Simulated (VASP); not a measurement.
# Al in VASP: single point with LDA

Aim: the single point of Al with LDA.

Everything below comes from runs of VASP 6.6.1. Logs are shortened: lines on timing, memory, paths and dates and some standing lists are left out, and cuts for length are marked.

### Step 1. The cell of the first run

The cell holds a slab with vacuum, 12 atoms: a = 4.857 Å, b = 4.857 Å, c = 27.184 Å, α = 90.00°, β = 90.00°, γ = 120.00°.

### Step 2. Single point, LDA

INCAR

```
PREC = Accurate
ENCUT = 400
EDIFF = 1E-6
ISMEAR = 1
SIGMA = 0.1
LREAL = F
LASPH = T
NELM = 120
ALGO = Normal
ISIF = 2
LWAVE = F
LCHARG = T
LDIPOL = T
IDIPOL = 3
DIPOL = 0.5 0.5 0.639
LELF = T
LVHAR = T
LVACPOTAV = T
NBANDS = 30
GGA_COMPAT = F
NELMDL = -8
```

KPOINTS

```
regular mesh
0
Gamma
  9 9 1
```

POSCAR

```
Al
1.0
    4.8570864298      0.0000000000      0.0000000000
   -2.4285432149      4.2063602366      0.0000000000
    0.0000000000      0.0000000000     27.1843819601
Al
12
Direct
    0.6666666667      0.8333333333      0.5139552681
    0.0000000000      0.5000000000      0.5100915758
    0.3333333333      0.1666666667      0.5097983369
    0.0040463041      0.8338889386      0.5958739193
    0.3298426345      0.4959536959      0.5958739193
    0.6661110614      0.1701573655      0.5958739193
    0.3333202266      0.8332650805      0.6812817115
    0.6667349195      0.5000551462      0.6812817115
   -0.0000551462      0.1666797734      0.6812817115
    0.6666666667      0.8333333333      0.7673561284
    0.0000000000      0.5000000000      0.7674913607
    0.3333333333      0.1666666667      0.7674636389
```

Potentials or basis: VASP PAW LDA potentials, release 64 (Al).

Command:

```bash
> cat potpaw_LDA.64/Al/POTCAR > POTCAR
> mpirun -np 1 vasp_std > vasp.out
```

OUTCAR:

```text
PREC = Accurate
   ENCUT = 400
   EDIFF = 1E-6
   ISMEAR = 1
   LREAL = F
   LASPH = T
   NELM = 120
   ISIF = 2
   NELMDL = -8

 ion  position               nearest neighbor table
   1  0.667  0.833  0.514-   4 2.76   5 2.76   6 2.76   2 2.81   2 2.81   2 2.81   3 2.81   3 2.81
                             3 2.81
   2  0.000  0.500  0.510-   3 2.80   3 2.80   3 2.80   1 2.81   1 2.81   1 2.81   5 2.83   6 2.83
                             4 2.83
   3  0.333  0.167  0.510-   2 2.80   2 2.80   2 2.80   1 2.81   1 2.81   1 2.81   5 2.84   4 2.84
                             6 2.84
   4  0.004  0.834  0.596-   1 2.76   6 2.78   5 2.78   5 2.79   6 2.79   7 2.82   9 2.83   2 2.83
                             6 2.84   5 2.84   8 2.84   3 2.84
   5  0.330  0.496  0.596-   1 2.76   6 2.78   4 2.78   6 2.79   4 2.79   9 2.82   8 2.83   2 2.83
                             4 2.84   6 2.84   7 2.84   3 2.84
   6  0.666  0.170  0.596-   1 2.76   5 2.78   4 2.78   5 2.79   4 2.79   8 2.82   7 2.83   2 2.83
                             4 2.84   5 2.84   9 2.84   3 2.84
   7  0.333  0.833  0.681-   8 2.80   9 2.80   8 2.80   9 2.80   9 2.80   8 2.80   4 2.82   6 2.83
                             5 2.84  10 2.85  12 2.85  11 2.85
   8  0.667  0.500  0.681-   7 2.80   9 2.80   7 2.80   9 2.80   9 2.80   7 2.80   6 2.82   5 2.83
                             4 2.84  10 2.85  12 2.85  11 2.85
   9  1.000  0.167  0.681-   8 2.80   7 2.80   7 2.80   8 2.80   8 2.80   7 2.80   5 2.82   4 2.83
                             6 2.84  10 2.85  12 2.85  11 2.85
  10  0.667  0.833  0.767-  12 2.80  12 2.80  12 2.80  11 2.80  11 2.80  11 2.80   8 2.85   9 2.85
                             7 2.85
  11  0.000  0.500  0.767-  12 2.80  12 2.80  12 2.80  10 2.80  10 2.80  10 2.80   9 2.85   7 2.85
                             8 2.85
  12  0.333  0.167  0.767-  11 2.80  11 2.80  11 2.80  10 2.80  10 2.80  10 2.80   9 2.85   8 2.85
                             7 2.85

  LATTYP: Found a hexagonal cell.
 ALAT       =     4.8570864298
 C/A-ratio  =     5.5968495420

  Lattice vectors:

 A1 = (   4.8570864298,   0.0000000000,   0.0000000000)
 A2 = (  -2.4285432149,   4.2063602366,   0.0000000000)
 A3 = (   0.0000000000,   0.0000000000,  27.1843819601)

Analysis of symmetry for initial positions (statically):
=====================================================================
 Subroutine PRICEL returns:
 Original cell was already a primitive cell.

 Routine SETGRP: Setting up the symmetry group for a
 hexagonal supercell.

 Subroutine GETGRP returns: Found  3 space group operations
 (whereof  1 operations were pure point group operations)
 out of a pool of 24 trial point group operations.

The static configuration has the point symmetry C_1 .
 The point group associated with its full space group is C_3 .

Analysis of symmetry for dynamics (positions and initial velocities):
=====================================================================
 Subroutine PRICEL returns:
 Original cell was already a primitive cell.

 Routine SETGRP: Setting up the symmetry group for a
 hexagonal supercell.

 Subroutine GETGRP returns: Found  3 space group operations
 (whereof  1 operations were pure point group operations)
 out of a pool of 24 trial point group operations.

The dynamic configuration has the point symmetry C_1 .
 The point group associated with its full space group is C_3 .

 Subroutine INISYM returns: Found  3 space group operations
 (whereof  1 operations are pure point group operations),
 and found     1 'primitive' translations

----------------------------------------------------------------------------------------

                                     Primitive cell

  volume of cell :     555.3947

  direct lattice vectors                    reciprocal lattice vectors
     4.857086430  0.000000000  0.000000000     0.205884745  0.118867613  0.000000000
    -2.428543215  4.206360237  0.000000000     0.000000000  0.237735226  0.000000000
     0.000000000  0.000000000 27.184381960     0.000000000  0.000000000  0.036785828

  length of vectors
     4.857086430  4.857086430 27.184381960     0.237735226  0.237735226  0.036785828

  position of ions in fractional coordinates (direct lattice)
     0.666666667  0.833333333  0.513955268
     0.000000000  0.500000000  0.510091576
     0.333333333  0.166666667  0.509798337
     0.004046304  0.833888939  0.595873919
     0.329842634  0.495953696  0.595873919
     0.666111061  0.170157366  0.595873919
     0.333320227  0.833265080  0.681281711
     0.666734920  0.500055146  0.681281711
     0.999944854  0.166679773  0.681281711
     0.666666667  0.833333333  0.767356128
     0.000000000  0.500000000  0.767491361
     0.333333333  0.166666667  0.767463639

  ion indices of the primitive-cell ions
   primitive index   ion index
                 1           1
                 2           2
                 3           3
                 4           4
                 5           5
                 6           6
                 7           7
                 8           8
                 9           9
                10          10
                11          11
                12          12

----------------------------------------------------------------------------------------

 KPOINTS: regular mesh

Automatic generation of k-mesh.
 Grid dimensions read from file:
 generate k-points for:    9    9    1

 Generating k-lattice:

  Cartesian coordinates                     Fractional coordinates (reciprocal lattice)
     0.022876083  0.013207513  0.000000000     0.111111111 -0.000000000  0.000000000
     0.000000000  0.026415025  0.000000000     0.000000000  0.111111111  0.000000000
     0.000000000  0.000000000  0.036785828     0.000000000  0.000000000  1.000000000

  Length of vectors
     0.026415025  0.026415025  0.036785828

  Shift w.r.t. Gamma in fractional coordinates (k-lattice)
     0.000000000  0.000000000  0.000000000

 Subroutine IBZKPT returns following result:
 ===========================================

 Found     15 irreducible k-points:

 Following reciprocal coordinates:
            Coordinates               Weight
  0.000000  0.000000  0.000000      1.000000
  0.111111  0.000000  0.000000      6.000000
  0.222222 -0.000000  0.000000      6.000000
  0.333333 -0.000000  0.000000      6.000000
  0.444444 -0.000000  0.000000      6.000000
  0.111111  0.111111  0.000000      6.000000
  0.222222  0.111111  0.000000      6.000000
 -0.222222  0.333333  0.000000      6.000000
  0.333333  0.111111  0.000000      6.000000
 -0.333333  0.444444  0.000000      6.000000
  0.444444  0.111111  0.000000      6.000000
  0.222222  0.222222  0.000000      6.000000
  0.333333  0.222222  0.000000      6.000000
 -0.333333 -0.444444  0.000000      6.000000
  0.333333  0.333333  0.000000      2.000000
   k-points           NKPTS =     15   k-points in BZ     NKDIM =     15   number of bands    NBANDS=     30
   number of dos      NEDOS =    301   number of ions     NIONS =     12
   total plane-waves  NPLWV = 184320
   dimension x,y,z NGX =    32 NGY =   32 NGZ =  180
   dimension x,y,z NGXF=    64 NGYF=   64 NGZF=  360
   ions per type =              12
   NGX,Y,Z   is equivalent  to a cutoff of  10.95, 10.95, 11.01 a.u.
   NGXF,Y,Z  is equivalent  to a cutoff of  21.91, 21.91, 22.02 a.u.
 SYSTEM =  unknown system
   PREC   = accura    normal or accurate (medium, high low for compatibility)
   ISTART =      0    job   : 0-new  1-cont  2-samecut
   ICHARG =      2    charge: 1-file 2-atom 10-const
   ISPIN  =      1    spin polarized calculation?
   LNONCOLLINEAR =      F non collinear calculations
   LSORBIT =      F    spin-orbit coupling
   LASPH  =      T    aspherical Exc in radial PAW
   ENCUT  =  400.0 eV  29.40 Ry    5.42 a.u.   7.92  7.92 44.33*2*pi/ulx,y,z
   NELM   =    120;   NELMIN=  2; NELMDL= -8     # of ELM steps
   EDIFF  = 0.1E-05   stopping-criterion for ELM
   LREAL  =      F    real-space projection
   EDIFFG = 0.1E-04   stopping-criterion for IOM
   NSW    =      0    number of steps for IOM
   IBRION =     -1    ionic relax: 0-MD 1-quasi-New 2-CG
   NFREE  =      0    steps in history (QN), initial steepest desc. (CG)
   ISIF   =      2    stress and relaxation
   ISYM   =      2    0-nonsym 1-usesym 2-fastsym
   POTIM  = 0.5000    time-step for ionic-motion
   TEBEG  =    0.0;   TEEND  =   0.0 temperature during run
   PSTRESS=    0.0 pullay stress
   NELECT =      36.0000    total number of electrons
   NUPDOWN=      -1.0000    fix difference up-down
   EMIN   =  10.00;   EMAX   =-10.00  energy-range for DOS
   EFERMI =   0.00;   METHOD = LEGACY
   ISMEAR =     1;   SIGMA  =   0.10  broadening in eV -4-tet -1-fermi 0-gaus
   EFERMI_NEDOS =   21; number of points for ismear=-14 and -15
   IALGO  =     38    algorithm
   IMIX   =      4    mixing-type and parameters
     AMIX     =   0.40;   BMIX     =  1.00
     AMIX_MAG =   1.60;   BMIX_MAG =  1.00
  volume/ion in A,a.u.               =      46.28       312.33
  Fermi-wavevector in a.u.,A,eV,Ry     =   0.657620  1.242722  5.884033  0.432464
  Thomas-Fermi vector in A             =   1.729185
   LORBIT       =      0    0 simple, 1 ext, 2 COOP (PROOUT), +10 PAW based schemes
   GGA     = CA    functional components
   LHFCALC =     F    Hartree Fock is set to
   AEXX    =    0.0000 exact exchange contribution
   IVDW    =     0    specifies the selected vdW correction
   LEPSILON=     F    determine dielectric tensor
   LRPA    =     F    only Hartree local field effects (RPA)
 non-spin polarized calculation
 Methfessel and Paxton  Order N= 1 SIGMA  =   0.10
  energy-cutoff  :      400.00
  volume of cell :      555.39
 maximum number of plane-waves:     10170
   NGX = 15   NGY = 15   NGZ = 89

 dipolmoment           0.000000      0.000000      0.005073 electrons x Angstroem

 number of electron      36.0000000 magnetization

 dipolmoment           0.000000      0.000000     -0.000749 electrons x Angstroem

 Free energy of the ion-electron system (eV)
  ---------------------------------------------------
  ext. energy  EPLUGINS =         0.00000000
  ---------------------------------------------------
  free energy    TOTEN  =       -47.70179333 eV

  energy without entropy =      -47.69726145  energy(sigma->0) =      -47.70028271

 E-fermi :   0.0920     XC(G=0):  -4.3211

 val. band max:        0.0343125391   @ k =  -0.2222   0.3333   0.0000
 cond. band min:       0.1037406693   @ k =   0.3333   0.2222   0.0000
 fundamental gap:      0.0694281302
 Fermi energy:         0.0919556275

 k-point     1 :       0.0000    0.0000    0.0000
  band No.  band energies     occupation
      1     -10.9943      2.00000
      2      -9.9485      2.00000
      3      -8.2764      2.00000
      4      -6.0471      2.00000
      5      -3.5271      2.00000
      6      -3.0305      2.00000
[... 22 lines left out ...]
     29       2.2158      0.00000
     30       2.2413      0.00000

 k-point     2 :       0.1111    0.0000    0.0000
  band No.  band energies     occupation
      1     -10.8916      2.00000
      2      -9.8463      2.00000
      3      -8.1750      2.00000
      4      -5.9460      2.00000
      5      -4.5787      2.00000
      6      -3.7485      2.00000
[... 421 lines left out ...]
 k-point    15 :       0.3333    0.3333    0.0000
  band No.  band energies     occupation
      1      -8.2536      2.00000
      2      -8.2488      2.00000
      3      -8.2392      2.00000
      4      -7.2303      2.00000
      5      -7.2123      2.00000
      6      -7.2116      2.00000
[... 22 lines left out ...]
     29       4.3759      0.00000
     30       4.3814      0.00000

------------------------ aborting loop because EDIFF is reached ----------------------------------------

  FORCE on cell =-STRESS in cart. coord.  units (eV):
  Direction    XX          YY          ZZ          XY          YZ          ZX
  --------------------------------------------------------------------------------------
  -------------------------------------------------------------------------------------
  Total       -3.2809681     -3.2809681      0.1340333     -0.0000000      0.0000000      0.0000000
  in kB       -9.4647868     -9.4647868      0.3866531     -0.0000000      0.0000000      0.0000000
  external PRESSURE =      -6.1809735 kB  Pullay stress =       0.0000000 kB

 VOLUME and BASIS-vectors are now :
 -----------------------------------------------------------------------------
  energy-cutoff  :      400.00
  volume of cell :      555.39
      direct lattice vectors                 reciprocal lattice vectors
     4.857086430  0.000000000  0.000000000     0.205884745  0.118867613  0.000000000
    -2.428543215  4.206360237  0.000000000     0.000000000  0.237735226  0.000000000
     0.000000000  0.000000000 27.184381960     0.000000000  0.000000000  0.036785828

 POSITION                                       TOTAL-FORCE (eV/Angst)
 -----------------------------------------------------------------------------------
      1.21427      3.50530     13.97156         0.000000     -0.000000     -0.289441
     -1.21427      2.10318     13.86652         0.000000     -0.000000     -0.011455
      1.21427      0.70106     13.85855         0.000000     -0.000000      0.003434
     -2.00548      3.50764     16.19846        -0.051817     -0.014148      0.152682
      0.39763      2.08616     16.19846         0.013657      0.051949      0.152682
      2.82212      0.71574     16.19846         0.038161     -0.037801      0.152682
     -0.40466      3.50501     18.52022         0.014444     -0.000411     -0.033316
      2.02398      2.10341     18.52022        -0.006866      0.012715     -0.033316
      4.45203      0.70112     18.52022        -0.007578     -0.012303     -0.033316
      1.21427      3.50530     20.86010        -0.000000     -0.000000     -0.011756
     -1.21427      2.10318     20.86378         0.000000     -0.000000     -0.024843
      1.21427      0.70106     20.86302        -0.000000      0.000000     -0.024040
 -----------------------------------------------------------------------------------
    total drift:                               -0.000000     -0.000000      0.000036

  FREE ENERGIE OF THE ION-ELECTRON SYSTEM (eV)
  ---------------------------------------------------
  free  energy   TOTEN  =       -47.7017933314 eV

  energy  without entropy=      -47.6972614546  energy(sigma->0) =      -47.70028271

 vacuum level on the upper side and lower side of the slab         4.336         4.342
```

It took 5.2 min on 1 thread of Intel Xeon 8481C, shared host; peak memory 0.39 GiB.

What came out:

```
Free energy            : -47.7018 eV
Largest force          : 0.289 eV/Å
Band gap on the k mesh : zero (bands 18 and 19 overlap by 1.81 eV)
```

Forces in eV/Å, atoms in the order of the input:
```
Al   0.000  0.000 -0.289
Al   0.000  0.000 -0.011
Al   0.000  0.000  0.003
Al  -0.052 -0.014  0.153
Al   0.014  0.052  0.153
Al   0.038 -0.038  0.153
Al   0.014  0.000 -0.033
Al  -0.007  0.013 -0.033
Al  -0.008 -0.012 -0.033
Al   0.000  0.000 -0.012
Al   0.000  0.000 -0.025
Al   0.000  0.000 -0.024
```

The gap in the log of VASP goes by the Fermi energy; the results here count the filled bands.